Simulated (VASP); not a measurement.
Set up this calculation in VASP 6.6.1, as the native input.

```
Task                   : relaxation of cell and atoms
Functional             : PBE
Potentials or basis    : VASP PAW PBE potentials, release 64 (Cd, Se)
Cutoff                 : 600 eV
k mesh                 : 8 × 8 × 8
Occupations            : gaussian, width 0.1 eV
Spin                   : no spin polarisation
Dipole correction      : no
Further INCAR settings : ALGO = Fast; EDIFF = 1e-06; IBRION = 2; EDIFFG = -0.01; NSW = 100; ISIF = 3
```

The structure of CdSe4 lies in POSCAR:

```
CdSe4
1.0
   -2.5408974878      2.5408974878      5.4249061432
    2.5408974878     -2.5408974878      5.4249061432
    2.5408974878      2.5408974878     -5.4249061432
Cd Se
1 4
Direct
    0.5000000000      0.5000000000      0.0000000000
    0.3545901258      0.8545901258      0.5000000000
    0.8545901258      0.3545901258      0.5000000000
    0.6454098742      0.1454098742      0.5000000000
    0.1454098742      0.6454098742      0.5000000000
```

The cell was generated, and may not be a known phase.

These files were run (other wordings do the same):

INCAR

```
PREC = Accurate ; ENCUT = 600
EDIFF = 1E-6 ; ISMEAR = 0
SIGMA = 0.1 ; LREAL = F
LASPH = T ; NELM = 80
ALGO = Fast ; ISIF = 3
LWAVE = F ; LCHARG = F
GGA = PE ; IBRION = 2
NSW = 100 ; EDIFFG = -0.01
```

KPOINTS

```
regular mesh
0
Gamma
  8 8 8
```

Potentials or basis: VASP PAW PBE potentials, release 64 (Cd, Se).

The run is started by

```bash
$ cat potpaw_PBE.64/Cd/POTCAR potpaw_PBE.64/Se/POTCAR > POTCAR
$ mpirun -np 1 vasp_std > vasp.out
```

Results of the run:

```
Relaxed volume                        : 27.89 Å³/atom
Relaxed cell                          : a = 6.526 Å, b = 6.526 Å, c = 6.526 Å, α = 134.45°, β = 134.45°, γ = 66.39°
Space group after relaxing (to 0.1 Å) : I4/mmm (No. 139)
Energy gained by relaxing             : 0.5 meV/atom
Ionic steps                           : 10
Pressure after relaxing               : 0.0 GPa
Largest force after relaxing          : 0.008 eV/Å
Band gap on the k mesh                : zero (bands 18 and 19 overlap by 1.53 eV)
```

It took 29 min on 1 thread of Oxide Virtual Turin-like Processor (shared host), peak memory 0.52 GiB.
